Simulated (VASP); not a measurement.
# BaTiO3 (R3m) in VASP: a series of runs

The runs below take BaTiO3 through relaxation of shape and atoms at fixed volume, with r2SCAN.

Everything below comes from runs of VASP 6.6.1. Logs are shortened: lines on timing, memory, paths and dates and some standing lists are left out, and cuts for length are marked.

### Step 1. The cell of the first run

The typed cell holds 5 atoms: a = 3.797 Å, b = 3.797 Å, c = 3.797 Å, α = 89.99°, β = 89.99°, γ = 89.99°.

### Step 2. Relaxation of shape and atoms at fixed volume, r2SCAN (10.94 Å³/atom)

POSCAR

```
BaTiO3
1.0
    2.6842646524      1.5497609196      2.1924232417
   -2.6842646524      1.5497609196      2.1924232417
    0.0000000000     -3.0995218392      2.1924232417
Ba Ti O
1 1 3
Direct
    0.0037942945      0.0037942945      0.0037942945
    0.5037323234      0.5037323234      0.5037323234
    0.5038908636      0.5038908636      0.0038916549
    0.0038916549      0.5038908636      0.5038908636
    0.5038908636      0.0038916549      0.5038908636
```

INCAR.step1

```
  ALGO = Normal
  EDIFF = 1E-4
  ENCUT = 600
  GGA = PE
  ISMEAR = 0
  LASPH = T
  LCHARG = F
  LREAL = F
  LWAVE = T
  NELM = 100
  PREC = Accurate
  SIGMA = 0.05
```

INCAR.step2

```
  ALGO = Normal
  EDIFF = 1E-6
  EDIFFG = -0.01
  ENCUT = 600
  IBRION = 2
  ISIF = 4
  ISMEAR = 0
  ISTART = 1
  LASPH = T
  LCHARG = F
  LMIXTAU = T
  LREAL = F
  LWAVE = F
  METAGGA = R2SCAN
  NELM = 100
  NSW = 60
  PREC = Accurate
  SIGMA = 0.05
```

KPOINTS

```
k-points
0
Gamma
  6 6 6
```

Potentials or basis: VASP PAW PBE potentials, release 64 (Ba_sv, Ti_sv, O).

Run with:

```console
$ cat potpaw_PBE.64/Ba_sv/POTCAR potpaw_PBE.64/Ti_sv/POTCAR potpaw_PBE.64/O/POTCAR > POTCAR
$ cp INCAR.step1 INCAR
$ mpirun -np 1 vasp_std > vasp.out
$ cp INCAR.step2 INCAR
$ mpirun -np 1 vasp_std > vasp.out
```

OUTCAR:

```text
EDIFF = 1E-6
   EDIFFG = -0.01
   ENCUT = 600
   IBRION = 2
   ISIF = 4
   ISMEAR = 0
   ISTART = 1
   LASPH = T
   LREAL = F
   METAGGA = R2SCAN
   NELM = 100
   NSW = 60
   PREC = Accurate

 ion  position               nearest neighbor table
   1  0.004  0.004  0.004-   5 2.68   4 2.68   4 2.68   5 2.68   3 2.68   3 2.68   3 2.68   4 2.68
                             5 2.68   3 2.69   4 2.69   5 2.69   2 3.29   2 3.29   2 3.29   2 3.29
   2  0.504  0.504  0.504-   3 1.90   4 1.90   5 1.90   3 1.90   4 1.90   5 1.90   1 3.29   1 3.29
                             1 3.29   1 3.29   1 3.29   1 3.29   1 3.29   1 3.29
   3  0.504  0.504  0.004-   2 1.90   2 1.90   1 2.68   1 2.68   1 2.68   1 2.69
   4  0.004  0.504  0.504-   2 1.90   2 1.90   1 2.68   1 2.68   1 2.68   1 2.69
   5  0.504  0.004  0.504-   2 1.90   2 1.90   1 2.68   1 2.68   1 2.68   1 2.69

  LATTYP: Found a trigonal (rhomboedric) cell.
 ALAT       =     3.7965451799
 COS(alpha) =     0.0002221388

  Lattice vectors:

 A1 = (   2.6842646524,   1.5497609196,   2.1924232417)
 A2 = (  -2.6842646524,   1.5497609196,   2.1924232417)
 A3 = (   0.0000000000,  -3.0995218392,   2.1924232417)

Analysis of symmetry for initial positions (statically):
=====================================================================
 Subroutine PRICEL returns:
 Original cell was already a primitive cell.

 Routine SETGRP: Setting up the symmetry group for a
 trigonal (rhombohedral) supercell.

 Subroutine GETGRP returns: Found  6 space group operations
 (whereof  6 operations were pure point group operations)
 out of a pool of 12 trial point group operations.

The static configuration has the point symmetry C_3v.

Analysis of symmetry for dynamics (positions and initial velocities):
=====================================================================
 Subroutine PRICEL returns:
 Original cell was already a primitive cell.

 Routine SETGRP: Setting up the symmetry group for a
 trigonal (rhombohedral) supercell.

 Subroutine GETGRP returns: Found  6 space group operations
 (whereof  6 operations were pure point group operations)
 out of a pool of 12 trial point group operations.

The dynamic configuration has the point symmetry C_3v.

 Subroutine INISYM returns: Found  6 space group operations
 (whereof  6 operations are pure point group operations),
 and found     1 'primitive' translations

----------------------------------------------------------------------------------------

                                     Primitive cell

  volume of cell :      54.7225

  direct lattice vectors                    reciprocal lattice vectors
     2.684264652  1.549760920  2.192423242     0.186270754  0.107543470  0.152038770
    -2.684264652  1.549760920  2.192423242    -0.186270754  0.107543470  0.152038770
     0.000000000 -3.099521839  2.192423242     0.000000000 -0.215086940  0.152038770

  length of vectors
     3.796545180  3.796545180  3.796545180     0.263397379  0.263397379  0.263397379

  position of ions in fractional coordinates (direct lattice)
     0.003794294  0.003794294  0.003794294
     0.503732323  0.503732323  0.503732323
     0.503890864  0.503890864  0.003891655
     0.003891655  0.503890864  0.503890864
     0.503890864  0.003891655  0.503890864

  ion indices of the primitive-cell ions
   primitive index   ion index
                 1           1
                 2           2
                 3           3
                 4           4
                 5           5

----------------------------------------------------------------------------------------

 KPOINTS: k-points

Automatic generation of k-mesh.
 Grid dimensions read from file:
 generate k-points for:    6    6    6

 Generating k-lattice:

  Cartesian coordinates                     Fractional coordinates (reciprocal lattice)
     0.031045126  0.017923912  0.025339795     0.166666667 -0.000000000 -0.000000000
    -0.031045126  0.017923912  0.025339795    -0.000000000  0.166666667 -0.000000000
     0.000000000 -0.035847823  0.025339795    -0.000000000 -0.000000000  0.166666667

  Length of vectors
     0.043899563  0.043899563  0.043899563

  Shift w.r.t. Gamma in fractional coordinates (k-lattice)
     0.000000000  0.000000000  0.000000000

 Subroutine IBZKPT returns following result:
 ===========================================

 Found     32 irreducible k-points:

 Following reciprocal coordinates:
            Coordinates               Weight
  0.000000  0.000000  0.000000      1.000000
  0.166667  0.000000 -0.000000      6.000000
  0.333333  0.000000 -0.000000      6.000000
  0.500000  0.000000 -0.000000      3.000000
  0.166667  0.166667 -0.000000      6.000000
  0.333333  0.166667 -0.000000     12.000000
[... 16 lines left out ...]
  0.500000  0.500000  0.166667      6.000000
 -0.333333  0.500000  0.166667     12.000000
 [... further k-points ...]
   k-points           NKPTS =     32   k-points in BZ     NKDIM =     32   number of bands    NBANDS=     24
   number of dos      NEDOS =    301   number of ions     NIONS =      5
   total plane-waves  NPLWV =  27000
   dimension x,y,z NGX =    30 NGY =   30 NGZ =   30
   dimension x,y,z NGXF=    60 NGYF=   60 NGZF=   60
   ions per type =               1   1   3
   NGX,Y,Z   is equivalent  to a cutoff of  13.14, 13.14, 13.14 a.u.
   NGXF,Y,Z  is equivalent  to a cutoff of  26.27, 26.27, 26.27 a.u.
 SYSTEM =  unknown system
   PREC   = accura    normal or accurate (medium, high low for compatibility)
   ISTART =      1    job   : 0-new  1-cont  2-samecut
   ICHARG =      0    charge: 1-file 2-atom 10-const
   ISPIN  =      1    spin polarized calculation?
   LNONCOLLINEAR =      F non collinear calculations
   LSORBIT =      F    spin-orbit coupling
   LASPH  =      T    aspherical Exc in radial PAW
   ENCUT  =  600.0 eV  44.10 Ry    6.64 a.u.   7.58  7.58  7.58*2*pi/ulx,y,z
   NELM   =    100;   NELMIN=  2; NELMDL=  0     # of ELM steps
   EDIFF  = 0.1E-05   stopping-criterion for ELM
   LREAL  =      F    real-space projection
   EDIFFG = -.1E-01   stopping-criterion for IOM
   NSW    =     60    number of steps for IOM
   IBRION =      2    ionic relax: 0-MD 1-quasi-New 2-CG
   NFREE  =      1    steps in history (QN), initial steepest desc. (CG)
   ISIF   =      4    stress and relaxation
   ISYM   =      2    0-nonsym 1-usesym 2-fastsym
   POTIM  = 0.5000    time-step for ionic-motion
   TEBEG  =    0.0;   TEEND  =   0.0 temperature during run
   PSTRESS=    0.0 pullay stress
   NELECT =      40.0000    total number of electrons
   NUPDOWN=      -1.0000    fix difference up-down
   EMIN   =  10.00;   EMAX   =-10.00  energy-range for DOS
   EFERMI =   0.00;   METHOD = LEGACY
   ISMEAR =     0;   SIGMA  =   0.05  broadening in eV -4-tet -1-fermi 0-gaus
   EFERMI_NEDOS =   21; number of points for ismear=-14 and -15
   IALGO  =     38    algorithm
   IMIX   =      4    mixing-type and parameters
     AMIX     =   0.40;   BMIX     =  1.00
     AMIX_MAG =   1.60;   BMIX_MAG =  1.00
  volume/ion in A,a.u.               =      10.94        73.86
  Fermi-wavevector in a.u.,A,eV,Ry     =   1.474709  2.786796 29.589488  2.174766
  Thomas-Fermi vector in A             =   2.589447
   LORBIT       =      0    0 simple, 1 ext, 2 COOP (PROOUT), +10 PAW based schemes
   METAGGA = R2SCAN    functional components
   LHFCALC =     F    Hartree Fock is set to
   AEXX    =    0.0000 exact exchange contribution
   IVDW    =     0    specifies the selected vdW correction
   LEPSILON=     F    determine dielectric tensor
   LRPA    =     F    only Hartree local field effects (RPA)
 conjugate gradient relaxation of ions
 non-spin polarized calculation
 Gauss-broadening in eV      SIGMA  =   0.05
  energy-cutoff  :      600.00
  volume of cell :       54.72
 maximum number of plane-waves:      1856
   NGX = 15   NGY = 15   NGZ = 15

--------------------------------------- Ionic step        1  -------------------------------------------

 number of electron      40.0000003 magnetization

 Free energy of the ion-electron system (eV)
  ---------------------------------------------------
  ext. energy  EPLUGINS =         0.00000000
  ---------------------------------------------------
  free energy    TOTEN  =       -73.13287093 eV

  energy without entropy =      -73.13287093  energy(sigma->0) =      -73.13287093

------------------------ aborting loop because EDIFF is reached ----------------------------------------

  FORCE on cell =-STRESS in cart. coord.  units (eV):
  Direction    XX          YY          ZZ          XY          YZ          ZX
  --------------------------------------------------------------------------------------
  -------------------------------------------------------------------------------------
  Total       14.3360905     14.3360905     14.2938847     -0.0000000      0.0000000      0.0000000
  in kB      419.7354327    419.7354327    418.4997192     -0.0000000      0.0000000      0.0000000
  external PRESSURE =     419.3235282 kB  Pullay stress =       0.0000000 kB

 VOLUME and BASIS-vectors are now :
 -----------------------------------------------------------------------------
  energy-cutoff  :      600.00
  volume of cell :       54.72
      direct lattice vectors                 reciprocal lattice vectors
     2.684264652  1.549760920  2.192423242     0.186270754  0.107543470  0.152038770
    -2.684264652  1.549760920  2.192423242    -0.186270754  0.107543470  0.152038770
     0.000000000 -3.099521839  2.192423242     0.000000000 -0.215086940  0.152038770

 POSITION                                       TOTAL-FORCE (eV/Angst)
 -----------------------------------------------------------------------------------
      0.00000      0.00000      0.02496         0.000000      0.000000      0.012100
      0.00000      0.00000      3.31318         0.000000      0.000000     -0.011187
      0.00000      1.54976      2.21802         0.000000      0.011280     -0.000304
     -1.34213     -0.77488      2.21802        -0.009769     -0.005640     -0.000304
      1.34213     -0.77488      2.21802         0.009769     -0.005640     -0.000304
 -----------------------------------------------------------------------------------
    total drift:                                0.000000     -0.000005     -0.046909

  FREE ENERGIE OF THE ION-ELECTRON SYSTEM (eV)
  ---------------------------------------------------
  free  energy   TOTEN  =       -73.1328709303 eV

  energy  without entropy=      -73.1328709303  energy(sigma->0) =      -73.13287093

--------------------------------------- Ionic step        2  -------------------------------------------

 number of electron      40.0000003 magnetization

 Free energy of the ion-electron system (eV)
  ---------------------------------------------------
  ext. energy  EPLUGINS =         0.00000000
  ---------------------------------------------------
  free energy    TOTEN  =       -73.13289507 eV

  energy without entropy =      -73.13289507  energy(sigma->0) =      -73.13289507

 E-fermi :   5.1125     XC(G=0): -12.8459

 val. band max:        4.8921068070   @ k =   0.0000   0.0000   0.0000
 cond. band min:       7.3342996908   @ k =   0.0000   0.0000   0.0000
 fundamental gap:      2.4421928838
 Fermi energy:         5.1125384498

 k-point     1 :       0.0000    0.0000    0.0000
  band No.  band energies     occupation
      1     -53.2626      2.00000
      2     -28.5410      2.00000
      3     -28.5409      2.00000
      4     -28.5409      2.00000
      5     -20.3860      2.00000
      6     -13.2790      2.00000
[... 16 lines left out ...]
     23       7.3346      0.00000
     24      10.1773      0.00000
[... 598 lines left out ...]
      2     -28.6609      2.00000
      3     -28.6282      2.00000
      4     -28.5637      2.00000
      5     -19.9218      2.00000
      6     -13.2053      2.00000
[... 16 lines left out ...]
     23      10.0040      0.00000
     24      12.2883      0.00000

 [... further k-points ...]

------------------------ aborting loop because EDIFF is reached ----------------------------------------

  FORCE on cell =-STRESS in cart. coord.  units (eV):
  Direction    XX          YY          ZZ          XY          YZ          ZX
  --------------------------------------------------------------------------------------
  -------------------------------------------------------------------------------------
  Total       14.3098123     14.3098123     14.3181838     -0.0000000     -0.0000000      0.0000000
  in kB      418.9660525    418.9660524    419.2111544     -0.0000000     -0.0000000      0.0000000
  external PRESSURE =     419.0477531 kB  Pullay stress =       0.0000000 kB

 VOLUME and BASIS-vectors are now :
 -----------------------------------------------------------------------------
  energy-cutoff  :      600.00
  volume of cell :       54.72
      direct lattice vectors                 reciprocal lattice vectors
     2.684629068  1.549971315  2.191828076     0.186245469  0.107528872  0.152080055
    -2.684629068  1.549971315  2.191828076    -0.186245469  0.107528872  0.152080055
     0.000000000 -3.099942630  2.191828076     0.000000000 -0.215057743  0.152080055

 POSITION                                       TOTAL-FORCE (eV/Angst)
 -----------------------------------------------------------------------------------
      0.00000      0.00000      0.02553         0.000000      0.000000      0.003084
      0.00000      0.00000      3.31174         0.000000     -0.000000     -0.008495
      0.00000      1.55051      2.21740         0.000000      0.001007      0.001804
     -1.34278     -0.77526      2.21740        -0.000872     -0.000503      0.001804
      1.34278     -0.77526      2.21740         0.000872     -0.000503      0.001804
 -----------------------------------------------------------------------------------
    total drift:                               -0.000000     -0.000005     -0.046918

  FREE ENERGIE OF THE ION-ELECTRON SYSTEM (eV)
  ---------------------------------------------------
  free  energy   TOTEN  =       -73.1328950728 eV

  energy  without entropy=      -73.1328950728  energy(sigma->0) =      -73.13289507

 reached required accuracy - stopping structural energy minimisation
```

It took 4.9 min on 1 thread of Intel Xeon Platinum 8259CL at 2.50GHz (Skylake/Cascade Lake), shared host; peak memory 0.21 GiB.

Results:

```
Free energy                  : -73.1329 eV
Energy gained by relaxing    : 0.0 meV/atom
Ionic steps                  : 2
Pressure after relaxing      : 41.9 GPa
Largest force after relaxing : 0.008 eV/Å
Band gap on the k mesh       : 2.44 eV
```

Forces on the atoms (eV/Å):
```
Ba   0.000  0.000  0.003
Ti   0.000  0.000 -0.008
O    0.000  0.001  0.002
O   -0.001 -0.001  0.002
O    0.001 -0.001  0.002
```

Final structure:
```
Ba Ti O
1.0
     2.68463    1.54997    2.19183
    -2.68463    1.54997    2.19183
     0.00000   -3.09994    2.19183
Ba Ti O
1 1 3
Cartesian
  0.0000 0.0000 0.0255
  0.0000 0.0000 3.3117
  0.0000 1.5505 2.2174
  -1.3428 -0.7753 2.2174
  1.3428 -0.7753 2.2174
```

Caveat: the PAW data sets were made with another functional, which shifts forces and pressure a little; spin-orbit coupling is left out, which moves the levels of the heavy elements. r2SCAN opens gaps a little over a GGA but as a rule still falls short of measured ones.

### Step 3. Relaxation of shape and atoms at fixed volume, r2SCAN (11.47 Å³/atom)

This run uses another cell than the first one, of 11.47 Å³/atom.

POSCAR

```
BaTiO3
1.0
    2.7262966737      1.5740281185      2.2265488143
   -2.7262966737      1.5740281185      2.2265488143
    0.0000000000     -3.1480562369      2.2265488143
Ba Ti O
1 1 3
Direct
    0.0027206852      0.0027206852      0.0027206852
    0.4998624423      0.4998624423      0.4998624423
    0.5052178393      0.5052178393      0.0061811939
    0.0061811939      0.5052178393      0.5052178393
    0.5052178393      0.0061811939      0.5052178393
```

INCAR.step1

```
ALGO     = Normal         # electronic algorithm
EDIFF    = 1E-4           # SCF threshold, eV
ENCUT    = 600            # plane-wave cutoff, eV
GGA      = PE             # functional
ISMEAR   = 0              # smearing method
LASPH    = T              # aspherical terms in the spheres
LCHARG   = F              # write CHGCAR
LREAL    = F              # projectors in reciprocal space
LWAVE    = T              # write WAVECAR
NELM     = 60             # most SCF steps
PREC     = Accurate       # precision mode
SIGMA    = 0.05           # smearing width, eV
```

INCAR.step2

```
ALGO     = Normal         # electronic algorithm
EDIFF    = 1E-6           # SCF threshold, eV
EDIFFG   = -0.01          # ionic threshold
ENCUT    = 600            # plane-wave cutoff, eV
IBRION   = 2              # ionic algorithm
ISIF     = 4              # what is computed and relaxed
ISMEAR   = 0              # smearing method
ISTART   = 1            
LASPH    = T              # aspherical terms in the spheres
LCHARG   = F              # write CHGCAR
LMIXTAU  = T            
LREAL    = F              # projectors in reciprocal space
LWAVE    = F              # write WAVECAR
METAGGA  = R2SCAN         # meta-GGA
NELM     = 60             # most SCF steps
NSW      = 60             # ionic steps
PREC     = Accurate       # precision mode
SIGMA    = 0.05           # smearing width, eV
```

KPOINTS is that of step 2.

Potentials or basis: VASP PAW PBE potentials, release 64 (Ba_sv, Ti_sv, O).

Run with:

```console
$ cat potpaw_PBE.64/Ba_sv/POTCAR potpaw_PBE.64/Ti_sv/POTCAR potpaw_PBE.64/O/POTCAR > POTCAR
$ cp INCAR.step1 INCAR
$ mpirun -np 1 vasp_std > vasp.out
$ cp INCAR.step2 INCAR
$ mpirun -np 1 vasp_std > vasp.out
```

Wall time 8.2 min (1 thread of Intel Xeon Platinum 8259CL at 2.50GHz (Skylake/Cascade Lake), shared host); peak memory 0.23 GiB.

The run converged. Its results:

* Free energy: -73.6947 eV
* Energy gained by relaxing: 0.6 meV/atom
* Ionic steps: 7
* Pressure after relaxing: 27.0 GPa
* Band gap on the k mesh: 2.39 eV (least direct gap 2.42 eV)

The path:
| step | energy change (eV) | largest force (eV/Å) | pressure (GPa) | volume (Å³) |
| --- | --- | --- | --- | --- |
| 1 | 0.0000 | 0.1330 | 27.10 | 57.33 |
| 2 | -0.0016 | 0.0831 | 27.01 | 57.33 |
| 3 | -0.0019 | 0.0592 | 26.98 | 57.33 |
| 4 | -0.0025 | 0.0397 | 26.97 | 57.33 |
| 5 | -0.0029 | 0.0164 | 26.96 | 57.33 |
| 6 | -0.0029 | 0.0185 | 26.96 | 57.33 |
| 7 | -0.0030 | 0.0019 | 26.96 | 57.33 |

Final structure:
```cif
data_structure
_symmetry_space_group_name_H-M 'P 1'
_symmetry_Int_Tables_number 1
_cell_length_a 3.8559
_cell_length_b 3.8559
_cell_length_c 3.8559
_cell_angle_alpha 90.007
_cell_angle_beta 90.007
_cell_angle_gamma 90.007
_cell_volume 57.33
loop_
_atom_site_label
_atom_site_type_symbol
_atom_site_fract_x
_atom_site_fract_y
_atom_site_fract_z
_atom_site_occupancy
Ba1 Ba 0.00386 0.00386 0.00386 1
Ti1 Ti 0.50371 0.50371 0.50371 1
O1 O 0.50390 0.50390 0.00384 1
O2 O 0.00384 0.50390 0.50390 1
O3 O 0.50390 0.00384 0.50390 1
```

Levels at points of the mesh, in eV from the valence-band top:
| k point | band 18 | band 19 | band 20 | band 21 | band 22 | band 23 |
| --- | --- | --- | --- | --- | --- | --- |
| (0.00, 0.00, 0.00) | -0.03 | -0.03 | -0.03 | 2.39 | 2.39 | 2.39 |
| (0.50, 0.00, 0.00) | -1.95 | -0.73 | -0.73 | 2.60 | 4.49 | 4.49 |
| (0.50, 0.50, 0.00) | -0.79 | -0.79 | -0.11 | 4.50 | 4.50 | 4.99 |
| (0.50, 0.50, 0.50) | 0.00 | 0.00 | 0.00 | 5.33 | 5.33 | 5.33 |

Caveat: the PAW data sets were made with another functional, which shifts forces and pressure a little; spin-orbit coupling is left out, which moves the levels of the heavy elements. A k mesh can miss the band edges.
